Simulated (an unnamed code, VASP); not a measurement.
**NbN: VASP beside the unnamed code**

INCAR

```
SYSTEM = NbN
PREC     = Accurate       ! precision mode
ENCUT    = 600            ! plane-wave cutoff, eV
EDIFF    = 1E-6           ! SCF threshold, eV
ISMEAR   = 0              ! smearing method
SIGMA    = 0.05           ! smearing width, eV
LREAL    = .False.        ! projectors in reciprocal space
LASPH    = .True.         ! aspherical terms in the spheres
NELM     = 200            ! most SCF steps
ALGO     = Normal         ! electronic algorithm
ISIF     = 2              ! what is computed and relaxed
LWAVE    = .False.        ! write WAVECAR
LCHARG   = .False.        ! write CHGCAR
ISPIN    = 2              ! spin polarisation
MAGMOM   = -0.06 0.01     ! initial moments
LORBIT   = 11             ! projections on sites
LMAXMIX  = 4              ! l up to which the mixer works
LDAU     = .True.         ! DFT+U
LDAUTYPE = 2            
LDAUL    = 2 -1           ! shell
LDAUU    = 3 0            ! U, eV
LDAUJ    = 0 0          
LDAUPRINT= 1            
NBANDS   = 20             ! bands
GGA_COMPAT= .False.
```

KPOINTS

```
regular mesh
0
Gamma
  7 7 7
  0 0 0
```

The input POSCAR:

```
NbN
1.0
    0.0000000000      2.1945007300      2.1945007300
    2.1945007300      0.0000000000      2.1945007300
    2.1945007300      2.1945007300      0.0000000000
Nb N
1 1
Direct
    0.5000000000      0.5000000000      0.5000000000
    0.0000000000      0.0000000000      0.0000000000
```

Input for the unnamed code:

```yaml
crystal:
  lattice:
    - [0.0, 2.19450073, 2.19450073]
    - [2.19450073, 0.0, 2.19450073]
    - [2.19450073, 2.19450073, 0.0]
  atoms:
    - { symbol: Nb, position: [0.5, 0.5, 0.5], spin: 2.0 }
    - { symbol: "N", position: [0.0, 0.0, 0.0] }
basis:
  ecutwfc: 420
  ecutrho_ratio: 4
kpoints:
  mp_grid: { grid: [7, 7, 7] }
hamiltonian:
  xc: lda
  hubbard:
    sites:
      - { site: 0, l: d, u_eff: 3.0, starting_ns: [{ spin: up, occupation_matrix: s0up }, { spin: down, occupation_matrix: s0down }] }
    occupation_matrices:
      s0up:
        matrix:
          - [0.02, 0.0, 0.0, 0.0, 0.0]
          - [0.0, 0.02, 0.0, 0.0, 0.0]
          - [0.0, 0.0, 0.97, 0.0, 0.0]
          - [0.0, 0.0, 0.0, 0.02, 0.0]
          - [0.0, 0.0, 0.0, 0.0, 0.97]
      s0down:
        matrix:
          - [0.02, 0.0, 0.0, 0.0, 0.0]
          - [0.0, 0.02, 0.0, 0.0, 0.0]
          - [0.0, 0.0, 0.02, 0.0, 0.0]
          - [0.0, 0.0, 0.0, 0.02, 0.0]
          - [0.0, 0.0, 0.0, 0.0, 0.02]
    ns_hold: { iters: 10 }
scf:
  occupations: { method: gaussian, width: 0.05 }
  lower_state_search: "off"
  max_iter: 150
output:
  forces: true
  stress: true
  eigenvalues: true
  populations: true
  hubbard: { sites: [{ site: 0, l: d }] }
  write_density: true
  write_potential: true
  elf: true
  volumetric_format: npy
magnetization:
  spin_polarized: true
```

Alike in both runs: task single point; functional LDA; k mesh 7 × 7 × 7; occupations gaussian, width 0.05 eV; collinear spin; Hubbard terms Nb d U = 3.0 eV.

|  | VASP | unnamed code |
| --- | --- | --- |
| version | VASP 6.6.1 | unnamed code |
| potentials or method | VASP PAW LDA potentials, release 64 (Nb_sv, N) | scalar-relativistic, plane waves, PAW |
| plane-wave cutoff (eV) | 600 | 420 |
| valence electrons in the cell | 18 | 18 |

```csv
,VASP,unnamed code,unnamed code less VASP
gap on the k mesh at the Fermi level (eV),none,none,-
pressure (GPa),-0.4,-5.8,-5.36
net moment per atom (μB),0.00,0.04,+0.041
size of the moment on the site where the two differ most (μB),0.00,0.05,+0.052
```

LDA's correlation is that of Perdew and Zunger in VASP and of Perdew and Wang (1992) in the unnamed code. Site moments also hang on the region over which each program counts them. The programs project onto different local orbitals, so the same U acts differently, and such runs can settle in different states. A gap of «none» marks a metal or a gap that the smearing closes. The unnamed code's warnings: filled band counts differ across k points, seeded moment not kept, specified occupation not kept, symmetry narrowed by occupation matrices.

Time and hardware:

- unnamed code: 4 s of wall time on 2 threads of an Intel Xeon Platinum 8488C (Sapphire Rapids), started by `dft run input.yaml --threads 2 --pin off --max-ram 3072MiB --backend cpu --events-out ev --progress --plain --runs-dir out`.

Each run was timed once on a shared host, so it is rough. A run may also have computed things that aren't shown. The unnamed code was a development build. These times show the scale of the cost.
